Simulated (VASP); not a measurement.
# MoH6 (P4/mmm) in VASP: a series of runs

MoH6 is run at these levels: PBE; tasks: single point.

Program: VASP 6.6.1. These are calculated values, not measurements. Logs are shortened: lines on timing, memory, paths and dates and some standing lists are left out, and cuts for length are marked.

**1. The cell of the first run**

It takes space group P4/mmm (No. 123, tetragonal). The conventional cell has a = 3.454 Å, b = 3.454 Å, c = 4.435 Å, α = 90.00°, β = 90.00°, γ = 90.00°. Within 2.3 Å of H (site symmetry mmm) lie 2 Mo at 1.73 Å and 2 H at 2.22 Å. Within 2.5 Å of H (site symmetry mmm) lie 10 H at 1.79 to 2.44 Å. Within 1.2 Å of H (site symmetry 4mm) lie 1 H at 0.91 Å. Within 2.3 Å of Mo (site symmetry 4/mmm) lie 6 H at 1.73 to 1.76 Å.

**2. Single point, PBE (atoms taken out)**

File INCAR:

```
PREC     = Accurate       # precision mode
ENCUT    = 520            # plane-wave cutoff, eV
EDIFF    = 1E-6           # SCF threshold, eV
ISMEAR   = 0              # smearing method
SIGMA    = 0.1            # smearing width, eV
LREAL    = F              # projectors in reciprocal space
LASPH    = T              # aspherical terms in the spheres
NELM     = 60             # most SCF steps
ALGO     = Normal         # electronic algorithm
ISIF     = 2              # what is computed and relaxed
LWAVE    = F              # write WAVECAR
LCHARG   = F              # write CHGCAR
GGA      = PE             # functional
NBANDS   = 19             # bands
```

File KPOINTS:

```
Automatic mesh
0
Gamma
  4 4 2
```

File POSCAR:

```
MoH6
1.0
    3.4539464048      0.0000000000      0.0000000000
    0.0000000000      3.4539464048      0.0000000000
    0.0000000000      0.0000000000      4.4347583884
H Mo
6 1
Direct
    0.5000000000      0.0000000000      0.0000000000
    0.5000000000      0.0000000000      0.5000000000
    0.0000000000      0.5000000000      0.0000000000
    0.0000000000      0.5000000000      0.5000000000
    0.0000000000      0.0000000000      0.3973212759
    0.0000000000      0.0000000000      0.6026787241
    0.0000000000      0.0000000000      0.0000000000
```

Potentials or basis: VASP PAW PBE potentials, release 64 (H, Mo_sv).

On the command line:

```bash
$ cat potpaw_PBE.64/H/POTCAR potpaw_PBE.64/Mo_sv/POTCAR > POTCAR
$ mpirun -np 1 vasp_std > vasp.out
```

OUTCAR:

```text
PREC = Accurate
   ENCUT = 520
   EDIFF = 1E-6
   ISMEAR = 0
   LREAL = F
   LASPH = T
   NELM = 60
   ISIF = 2
   GGA = PE

 ion  position               nearest neighbor table
   1  0.500  0.000  0.000-   7 1.73   7 1.73
   2  0.500  0.000  0.500-
   3  0.000  0.500  0.000-   7 1.73   7 1.73
   4  0.000  0.500  0.500-
   5  0.000  0.000  0.397-   7 1.76
   6  0.000  0.000  0.603-   7 1.76
   7  0.000  0.000  0.000-   1 1.73   3 1.73   3 1.73   1 1.73   5 1.76   6 1.76

  LATTYP: Found a simple tetragonal cell.
 ALAT       =     3.4539464048
 C/A-ratio  =     1.2839685011

  Lattice vectors:

 A1 = (   3.4539464048,   0.0000000000,   0.0000000000)
 A2 = (   0.0000000000,   3.4539464048,   0.0000000000)
 A3 = (   0.0000000000,   0.0000000000,   4.4347583884)

Analysis of symmetry for initial positions (statically):
=====================================================================
 Subroutine PRICEL returns:
 Original cell was already a primitive cell.

 Routine SETGRP: Setting up the symmetry group for a
 simple tetragonal supercell.

 Subroutine GETGRP returns: Found 16 space group operations
 (whereof 16 operations were pure point group operations)
 out of a pool of 16 trial point group operations.

The static configuration has the point symmetry D_4h.

Analysis of symmetry for dynamics (positions and initial velocities):
=====================================================================
 Subroutine PRICEL returns:
 Original cell was already a primitive cell.

 Routine SETGRP: Setting up the symmetry group for a
 simple tetragonal supercell.

 Subroutine GETGRP returns: Found 16 space group operations
 (whereof 16 operations were pure point group operations)
 out of a pool of 16 trial point group operations.

The dynamic configuration has the point symmetry D_4h.

 Subroutine INISYM returns: Found 16 space group operations
 (whereof 16 operations are pure point group operations),
 and found     1 'primitive' translations

----------------------------------------------------------------------------------------

                                     Primitive cell

  volume of cell :      52.9055

  direct lattice vectors                    reciprocal lattice vectors
[... 86 lines left out ...]
   EDIFFG = 0.1E-04   stopping-criterion for IOM
   NSW    =      0    number of steps for IOM
   IBRION =     -1    ionic relax: 0-MD 1-quasi-New 2-CG
   NFREE  =      0    steps in history (QN), initial steepest desc. (CG)
   ISIF   =      2    stress and relaxation
   ISYM   =      2    0-nonsym 1-usesym 2-fastsym
   POTIM  = 0.5000    time-step for ionic-motion
   TEBEG  =    0.0;   TEEND  =   0.0 temperature during run
   PSTRESS=    0.0 pullay stress
   NELECT =      20.0000    total number of electrons
   NUPDOWN=      -1.0000    fix difference up-down
   EMIN   =  10.00;   EMAX   =-10.00  energy-range for DOS
   EFERMI =   0.00;   METHOD = LEGACY
   ISMEAR =     0;   SIGMA  =   0.10  broadening in eV -4-tet -1-fermi 0-gaus
   EFERMI_NEDOS =   21; number of points for ismear=-14 and -15
   IALGO  =     38    algorithm
   IMIX   =      4    mixing-type and parameters
     AMIX     =   0.40;   BMIX     =  1.00
     AMIX_MAG =   1.60;   BMIX_MAG =  1.00
  volume/ion in A,a.u.               =       7.56        51.00
  Fermi-wavevector in a.u.,A,eV,Ry     =   1.183726  2.236917 19.064575  1.401207
  Thomas-Fermi vector in A             =   2.319954
   LORBIT       =      0    0 simple, 1 ext, 2 COOP (PROOUT), +10 PAW based schemes
   GGA     = PE    functional components
   LHFCALC =     F    Hartree Fock is set to
   AEXX    =    0.0000 exact exchange contribution
   IVDW    =     0    specifies the selected vdW correction
   LEPSILON=     F    determine dielectric tensor
   LRPA    =     F    only Hartree local field effects (RPA)
 non-spin polarized calculation
 Gauss-broadening in eV      SIGMA  =   0.10
  energy-cutoff  :      520.00
  volume of cell :       52.91
 maximum number of plane-waves:      1441
 NGX is ok and might be reduce to    28

 number of electron      19.9999999 magnetization

 Free energy of the ion-electron system (eV)
  ---------------------------------------------------
  ext. energy  EPLUGINS =         0.00000000
  ---------------------------------------------------
  free energy    TOTEN  =       -23.29354731 eV

  energy without entropy =      -23.27057985  energy(sigma->0) =      -23.28206358

 E-fermi :   2.3082     XC(G=0):  -9.5700

 val. band max:        2.2804279182   @ k =   0.5000   0.2500   0.0000
 cond. band min:       2.3215332434   @ k =   0.5000   0.2500   0.0000
 fundamental gap:      0.0411053252
 Fermi energy:         2.3082323479

 k-point     1 :       0.0000    0.0000    0.0000
  band No.  band energies     occupation
      1     -58.5922      2.00000
      2     -32.7293      2.00000
      3     -32.6478      2.00000
      4     -32.6478      2.00000
      5      -8.0320      2.00000
      6      -4.4359      2.00000
[... 241 lines left out ...]
      6      -1.0089      2.00000
[... 11 lines left out ...]
     18      14.8667      0.00000
     19      14.8667      0.00000

------------------------ aborting loop because EDIFF is reached ----------------------------------------

  FORCE on cell =-STRESS in cart. coord.  units (eV):
  Direction    XX          YY          ZZ          XY          YZ          ZX
  --------------------------------------------------------------------------------------
  -------------------------------------------------------------------------------------
  Total       -0.0945765     -0.0945765     -0.0696123      0.0000000      0.0000000      0.0000000
  in kB       -2.8641294     -2.8641294     -2.1081207      0.0000000      0.0000000      0.0000000
  external PRESSURE =      -2.6121265 kB  Pullay stress =       0.0000000 kB

 VOLUME and BASIS-vectors are now :
 -----------------------------------------------------------------------------
  energy-cutoff  :      520.00
  volume of cell :       52.91
      direct lattice vectors                 reciprocal lattice vectors
     3.453946405  0.000000000  0.000000000     0.289523890  0.000000000  0.000000000
     0.000000000  3.453946405  0.000000000     0.000000000  0.289523890  0.000000000
     0.000000000  0.000000000  4.434758388     0.000000000  0.000000000  0.225491428

 POSITION                                       TOTAL-FORCE (eV/Angst)
 -----------------------------------------------------------------------------------
      1.72697      0.00000      0.00000         0.000000      0.000000      0.000000
      1.72697      0.00000      2.21738         0.000000      0.000000      0.000000
      0.00000      1.72697      0.00000         0.000000      0.000000      0.000000
      0.00000      1.72697      2.21738         0.000000      0.000000      0.000000
      0.00000      0.00000      1.76202         0.000000      0.000000      0.006523
      0.00000      0.00000      2.67273        -0.000000     -0.000000     -0.006523
      0.00000      0.00000      0.00000         0.000000      0.000000      0.000000
 -----------------------------------------------------------------------------------
    total drift:                               -0.000000     -0.000000     -0.000000

  FREE ENERGIE OF THE ION-ELECTRON SYSTEM (eV)
  ---------------------------------------------------
  free  energy   TOTEN  =       -23.2935473111 eV

  energy  without entropy=      -23.2705798458  energy(sigma->0) =      -23.28206358
```

stdout:

```text
POSCAR found type information on POSCAR H Mo
 POSCAR found :  2 types and       7 ions
 scaLAPACK will be used
 LDA part: xc-table for (Slater+PW92), standard interpolation
 POSCAR, INCAR and KPOINTS ok, starting setup
 FFT: planning ... GRIDC
 FFT: planning ... GRID_SOFT
 FFT: planning ... GRID
 WAVECAR not read
 entering main loop
```

It took 11 s on 1 thread of Intel Xeon Platinum 8488C (Sapphire Rapids), shared host; peak memory 0.17 GiB.

Results:

```
Free energy            : -23.2935 eV
Pressure               : -0.3 GPa
Largest force          : 0.007 eV/Å
Band gap on the k mesh : zero (bands 10 and 11 overlap by 2.63 eV)
```

Forces in eV/Å, atoms in the order of the input:
```
H    0.000  0.000  0.000
H    0.000  0.000  0.000
H    0.000  0.000  0.000
H    0.000  0.000  0.000
H    0.000  0.000  0.007
H    0.000  0.000 -0.007
Mo   0.000  0.000  0.000
```

Stress tensor (GPa, compression positive):
```
-0.29  0.00  0.00
 0.00 -0.29  0.00
 0.00  0.00 -0.21
```

Levels at points of the mesh, in eV from the Fermi level:
```csv
k point,band 6,band 7,band 8,band 9,band 10,band 11,band 12,band 13
"(0.00, 0.00, 0.00)",-6.74,-6.17,0.54,0.54,1.09,1.21,1.46,1.54
"(0.50, 0.00, 0.00)",-6.20,-4.38,-0.92,-0.24,0.13,0.65,0.94,2.57
"(0.50, 0.50, 0.00)",-3.58,-3.58,-1.70,-0.65,-0.65,0.21,0.21,0.96
"(0.00, 0.00, 0.50)",-6.94,-6.05,-2.56,0.22,0.22,0.86,0.91,1.10
"(0.50, 0.00, 0.50)",-6.19,-3.92,-2.88,-2.29,0.16,0.40,1.38,1.70
"(0.50, 0.50, 0.50)",-3.32,-3.32,-2.16,-2.16,-2.09,-1.54,0.96,1.88
```

Caveat: the k points lie up to 0.71 Å⁻¹ apart, too coarse for converged energies and pressures of a metal; the cell differs from its parent crystal (atoms taken out).

**3. Single point, PBE (atoms taken out)**

File INCAR:

```
  ALGO = Normal
  EDIFF = 1E-6
  ENCUT = 520
  GGA = PE
  ISIF = 2
  ISMEAR = 0
  LASPH = T
  LCHARG = F
  LREAL = F
  LWAVE = F
  NBANDS = 19
  NELM = 80
  PREC = Accurate
  SIGMA = 0.1
```

File KPOINTS:

```
k-points
0
Gamma
  4 4 2
```

File POSCAR:

```
MoH6
1.0
    3.7893134100      0.0000000000      0.0000000000
    0.0000000000      3.7893134100      0.0000000000
    0.0000000000      0.0000000000      7.5786268200
H Mo
6 1
Direct
    0.5000000000      0.0000000000      0.0000000000
    0.5000000000      0.0000000000      0.5000000000
    0.0000000000      0.5000000000      0.0000000000
    0.0000000000      0.5000000000      0.5000000000
    0.0000000000      0.0000000000      0.2500000000
    0.0000000000      0.0000000000      0.7500000000
    0.0000000000      0.0000000000      0.0000000000
```

Potentials or basis: VASP PAW PBE potentials, release 64 (H, Mo_sv).

On the command line:

```bash
$ cat potpaw_PBE.64/H/POTCAR potpaw_PBE.64/Mo_sv/POTCAR > POTCAR
$ mpirun -np 1 vasp_std > vasp.out
```

OUTCAR:

```text
EDIFF = 1E-6
   ENCUT = 520
   GGA = PE
   ISIF = 2
   ISMEAR = 0
   LASPH = T
   LREAL = F
   NELM = 80
   PREC = Accurate

 ion  position               nearest neighbor table
   1  0.500  0.000  0.000-   7 1.89   7 1.89
   2  0.500  0.000  0.500-
   3  0.000  0.500  0.000-   7 1.89   7 1.89
   4  0.000  0.500  0.500-
   5  0.000  0.000  0.250-   7 1.89
   6  0.000  0.000  0.750-   7 1.89
   7  0.000  0.000  0.000-   1 1.89   3 1.89   5 1.89   6 1.89   3 1.89   1 1.89

  LATTYP: Found a simple tetragonal cell.
 ALAT       =     3.7893134100
 C/A-ratio  =     2.0000000000

  Lattice vectors:

 A1 = (   3.7893134100,   0.0000000000,   0.0000000000)
 A2 = (   0.0000000000,   3.7893134100,   0.0000000000)
 A3 = (   0.0000000000,   0.0000000000,   7.5786268200)

Analysis of symmetry for initial positions (statically):
=====================================================================
 Subroutine PRICEL returns:
 Original cell was already a primitive cell.

 Routine SETGRP: Setting up the symmetry group for a
[... 169 lines left out ...]
 fundamental gap:      0.0525442987
 Fermi energy:        -2.3442901670

 k-point     1 :       0.0000    0.0000    0.0000
  band No.  band energies     occupation
      1     -63.7213      2.00000
      2     -37.7213      2.00000
      3     -37.7213      2.00000
      4     -37.6864      2.00000
      5      -7.8659      2.00000
      6      -6.9111      2.00000
[... 241 lines left out ...]
      6      -4.1033      2.00000
[... 11 lines left out ...]
     18       6.1363      0.00000
     19       6.2299      0.00000

------------------------ aborting loop because EDIFF is reached ----------------------------------------

  FORCE on cell =-STRESS in cart. coord.  units (eV):
  Direction    XX          YY          ZZ          XY          YZ          ZX
  --------------------------------------------------------------------------------------
  -------------------------------------------------------------------------------------
  Total       -6.3319351     -6.3319351     -4.7227777      0.0000000      0.0000000      0.0000000
  in kB      -93.2256586    -93.2256586    -69.5338870      0.0000000      0.0000000      0.0000000
  external PRESSURE =     -85.3284014 kB  Pullay stress =       0.0000000 kB

 VOLUME and BASIS-vectors are now :
 -----------------------------------------------------------------------------
  energy-cutoff  :      520.00
  volume of cell :      108.82
      direct lattice vectors                 reciprocal lattice vectors
     3.789313410  0.000000000  0.000000000     0.263900050  0.000000000  0.000000000
     0.000000000  3.789313410  0.000000000     0.000000000  0.263900050  0.000000000
     0.000000000  0.000000000  7.578626820     0.000000000  0.000000000  0.131950025

 POSITION                                       TOTAL-FORCE (eV/Angst)
 -----------------------------------------------------------------------------------
      1.89466      0.00000      0.00000        -0.000000      0.000000      0.000000
      1.89466      0.00000      3.78931        -0.000000      0.000000      0.000000
      0.00000      1.89466      0.00000        -0.000000      0.000000      0.000000
      0.00000      1.89466      3.78931        -0.000000      0.000000      0.000000
      0.00000      0.00000      1.89466        -0.000000     -0.000000     -0.334370
      0.00000      0.00000      5.68397         0.000000      0.000000      0.334370
      0.00000      0.00000      0.00000        -0.000000      0.000000      0.000000
 -----------------------------------------------------------------------------------
    total drift:                               -0.000000     -0.000000     -0.000000

  FREE ENERGIE OF THE ION-ELECTRON SYSTEM (eV)
  ---------------------------------------------------
  free  energy   TOTEN  =       -20.3061185200 eV

  energy  without entropy=      -20.2458852755  energy(sigma->0) =      -20.27600190
```

stdout:

```text
POSCAR found type information on POSCAR H Mo
 POSCAR found :  2 types and       7 ions
 scaLAPACK will be used
 LDA part: xc-table for (Slater+PW92), standard interpolation
 POSCAR, INCAR and KPOINTS ok, starting setup
 FFT: planning ... GRIDC
 FFT: planning ... GRID_SOFT
 FFT: planning ... GRID
 WAVECAR not read
 entering main loop
```

Run time: 22 s. Hardware: 1 thread of Intel Xeon Platinum 8488C (Sapphire Rapids), shared host; peak memory 0.2 GiB.

Results:

| Property | Result |
| --- | --- |
| Free energy | -20.3061 eV |
| Pressure | -8.5 GPa |
| Largest force | 0.334 eV/Å |
| Band gap on the k mesh | zero (bands 10 and 11 overlap by 0.77 eV) |

Forces in eV/Å, atoms in the order of the input:
```
H    0.000  0.000  0.000
H    0.000  0.000  0.000
H    0.000  0.000  0.000
H    0.000  0.000  0.000
H    0.000  0.000 -0.334
H    0.000  0.000  0.334
Mo   0.000  0.000  0.000
```

Stress tensor (GPa, compression positive):
```
-9.32  0.00  0.00
 0.00 -9.32  0.00
 0.00  0.00 -6.95
```

Levels at points of the mesh, in eV from the Fermi level:
| k point | band 8 | band 9 | band 10 | band 11 | band 12 | band 13 |
| --- | --- | --- | --- | --- | --- | --- |
| (0.00, 0.00, 0.00) | -1.49 | -1.25 | 0.38 | 0.38 | 0.60 | 1.84 |
| (0.50, 0.00, 0.00) | -0.68 | -0.40 | -0.36 | -0.19 | 0.07 | 0.44 |
| (0.50, 0.50, 0.00) | -0.85 | -0.25 | -0.25 | -0.22 | 0.11 | 0.11 |
| (0.00, 0.00, 0.50) | -2.97 | 0.16 | 0.38 | 0.38 | 0.60 | 1.84 |
| (0.50, 0.00, 0.50) | -1.63 | -0.71 | -0.04 | 0.07 | 0.44 | 0.91 |
| (0.50, 0.50, 0.50) | -0.85 | -0.43 | -0.39 | -0.39 | 0.25 | 0.25 |

Caveat: the k points lie up to 0.41 Å⁻¹ apart, too coarse for converged energies and pressures of a metal; the cell differs from its parent crystal (atoms taken out).

**4. Single point, PBE (atoms taken out)**

File INCAR:

```
SYSTEM = MoH6
ALGO = Normal ; EDIFF = 1E-7
ENCUT = 520 ; GGA = PE
ISIF = 2 ; ISMEAR = 0
LASPH = .TRUE. ; LCHARG = .FALSE.
LREAL = .FALSE. ; LWAVE = .FALSE.
NBANDS = 19 ; NELM = 60
PREC = Accurate ; SIGMA = 0.1
```

File KPOINTS:

```
k-points
0
G
  6 6 4
  0 0 0
```

File POSCAR:

```
MoH6
1.0
    3.4511509861      0.0000000000      0.0000000000
    0.0000000000      3.4511509861      0.0000000000
    0.0000000000      0.0000000000      4.5383011037
H Mo
6 1
Direct
    0.5000000000      0.0000000000      0.0000000000
    0.5000000000      0.0000000000      0.5000000000
    0.0000000000      0.5000000000      0.0000000000
    0.0000000000      0.5000000000      0.5000000000
    0.0000000000      0.0000000000      0.3881956140
    0.0000000000      0.0000000000      0.6118043860
    0.0000000000      0.0000000000      0.0000000000
```

On the command line:

```bash
$ cat potpaw_PBE.64/H/POTCAR potpaw_PBE.64/Mo_sv/POTCAR > POTCAR
$ mpirun -np 1 vasp_std > vasp.out
```

Run time: 23 s. Hardware: 1 thread of Intel Xeon Platinum 8488C (Sapphire Rapids), shared host; peak memory 0.18 GiB.

Results (log left out):

```yaml
Free_energy: -23.2291 eV
Pressure: -0.1 GPa
Largest_force: 0.006 eV/Å
Band_gap_on_the_k_mesh: zero (bands 10 and 11 overlap by 2.61 eV)
```

Forces on the atoms (eV/Å):
```
H    0.000  0.000  0.000
H    0.000  0.000  0.000
H    0.000  0.000  0.000
H    0.000  0.000  0.000
H    0.000  0.000  0.006
H    0.000  0.000 -0.006
Mo   0.000  0.000  0.000
```

Levels at points of the mesh, in eV from the Fermi level:
```tsv
k point	band 7	band 8	band 9	band 10	band 11	band 12	band 13	band 14
(0.00, 0.00, 0.00)	-6.17	0.46	0.46	1.02	1.03	1.14	1.34	5.08
(0.50, 0.00, 0.00)	-4.31	-1.01	-0.43	0.07	0.57	0.83	2.39	2.59
(0.50, 0.50, 0.00)	-3.49	-1.73	-0.73	-0.73	0.04	0.04	0.89	2.34
(0.00, 0.00, 0.50)	-6.07	-2.85	0.20	0.20	0.83	1.03	1.42	9.17
(0.50, 0.00, 0.50)	-3.86	-2.88	-2.57	0.10	0.37	1.43	1.66	2.09
(0.50, 0.50, 0.50)	-3.25	-2.35	-2.14	-2.14	-1.59	0.90	1.61	1.61
```

Caveat: the cell differs from its parent crystal (atoms taken out).

**5. The runs side by side**

```tsv
cell	k mesh	gap on the mesh (eV)	pressure (GPa)	largest force (eV/Å)
a = 3.454, b = 3.454, c = 4.435 Å, 7 atoms, atomic positions A	4 × 4 × 2	none	-0.3	0.01
a = 3.789, b = 3.789, c = 7.579 Å, 7 atoms, atomic positions B	4 × 4 × 2	none	-8.5	0.33
a = 3.451, b = 3.451, c = 4.538 Å, 7 atoms, atomic positions C	6 × 6 × 4	none	-0.1	0.01
```

Alike in all rows: task single point; level PBE; potentials or basis VASP PAW PBE potentials, release 64 (H, Mo_sv); no spin polarisation; cutoff (eV) 520; smearing gaussian 0.1 eV.

Caveats: some runs use coarse meshes.

Total energies depend on the potentials used, so only differences within one code and one set of settings carry meaning.

The gap in the log of VASP goes by the Fermi energy; the results here count the filled bands.